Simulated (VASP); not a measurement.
Here is a VASP 6.6.1 calculation.

INCAR

```
SYSTEM = Mo
  PREC = Accurate
  ENCUT = 400
  EDIFF = 1E-6
  ISMEAR = 0
  SIGMA = 0.1
  LREAL = .False.
  LASPH = .True.
  NELM = 120
  ALGO = Normal
  ISIF = 2
  LWAVE = .False.
  LCHARG = .False.
  LDIPOL = .True.
  IDIPOL = 3
  DIPOL = 0.5 0.5 0.286
  GGA = PE
  IVDW = 12
  NBANDS = 51
  GGA_COMPAT = .False.
  NELMDL = -8
```

The input KPOINTS:

```
regular mesh
0
Gamma
  6 6 1
  0 0 0
```

File POSCAR:

```
Mo
1.0
    4.4268425262      0.0000000000      0.0000000000
   -2.2134212631      3.8337580862      0.0000000000
    0.0000000000      0.0000000000     21.6689391331
Mo
6
Direct
    0.6666666667      0.3333333333      0.1845960236
    0.3333333333      0.6666666667      0.2262974396
    0.0000000000      0.0000000000      0.2679988557
    0.6666666667      0.3333333333      0.3077476805
    0.3333333333      0.6666666667      0.3449667290
    0.0000000000      0.0000000000      0.3816033209
```

Potentials or basis: VASP PAW PBE potentials, release 64 (Mo_sv).

Run with:

```bash
$ cat potpaw_PBE.64/Mo_sv/POTCAR > POTCAR
$ mpirun -np 1 vasp_std > vasp.out
```

Question: Predict the band gap on the k mesh.

Answer: Zero (bands 42 and 43 overlap by 0.10 eV).

Question: What does it give for the dispersion energy per atom?

Answer: -0.448 eV.

Question: Predict the largest force.

Answer: 1.293 eV/Å.

Forces on the atoms (eV/Å):
```
Mo   0.000  0.000  1.293
Mo   0.000  0.000 -0.234
Mo   0.000  0.000 -1.271
Mo   0.000  0.000 -0.057
Mo   0.000  0.000  0.076
Mo   0.000  0.000  0.194
```

Cost: the PBE+D3(BJ) single point behind this (6 atoms in its input) took 3.5 min of wall time on one MPI rank of Intel Xeon 8481C. The host was shared with other jobs, which can slow a run.
